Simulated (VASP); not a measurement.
Write the native input for VASP 6.6.1 that does the following.

```yaml
Task: single point
Functional: PBE
Potentials_or_basis: VASP PAW PBE potentials, release 64 (Ba_sv, Zr_sv, O)
Cutoff: 520 eV
k_mesh: 6 × 6 × 6
Occupations: gaussian, width 0.02 eV
Spin: no spin polarisation
Dipole_correction: no
Further_INCAR_settings: ALGO = Normal; EDIFF = 1e-07; NBANDS = 28
```

The structure of BaZrO3 lies in POSCAR:

```
BaZrO3
1.0
    4.2280255659      0.0000000000      0.0000000000
    0.0000000000      4.2280255659      0.0000000000
    0.0000000000      0.0000000000      4.2280255659
Ba Zr O
1 1 3
Direct
    0.5000000000      0.5000000000      0.5000000000
    0.0000000000      0.0000000000      0.0000000000
    0.0000000000      0.5000000000      0.0000000000
    0.0000000000      0.0000000000      0.5000000000
    0.5000000000      0.0000000000      0.0000000000
```

These files were run (other wordings do the same):

INCAR

```
PREC     = Accurate       # precision mode
ENCUT    = 520            # plane-wave cutoff, eV
EDIFF    = 1E-7           # SCF threshold, eV
ISMEAR   = 0              # smearing method
SIGMA    = 0.02           # smearing width, eV
LREAL    = F              # projectors in reciprocal space
LASPH    = T              # aspherical terms in the spheres
NELM     = 60             # most SCF steps
ALGO     = Normal         # electronic algorithm
ISIF     = 2              # what is computed and relaxed
LWAVE    = F              # write WAVECAR
LCHARG   = F              # write CHGCAR
GGA      = PE             # functional
NBANDS   = 28             # bands
```

KPOINTS

```
Automatic mesh
0
Gamma
  6 6 6
```

Potentials or basis: VASP PAW PBE potentials, release 64 (Ba_sv, Zr_sv, O).

Launch:

```sh
$ cat potpaw_PBE.64/Ba_sv/POTCAR potpaw_PBE.64/Zr_sv/POTCAR potpaw_PBE.64/O/POTCAR > POTCAR
$ mpirun -np 1 vasp_std > vasp.out
```

It gave:

```json
{
 "Pressure": "0.9 GPa",
 "Band gap on the k mesh": "3.13 eV, indirect (least direct gap 3.38 eV)"
}
```

Caveat: spin-orbit coupling is left out, which moves the levels of the heavy elements.

Wall time 51 s on 1 thread of Intel Xeon 8259CL, on a shared host, peak memory 0.2 GiB.
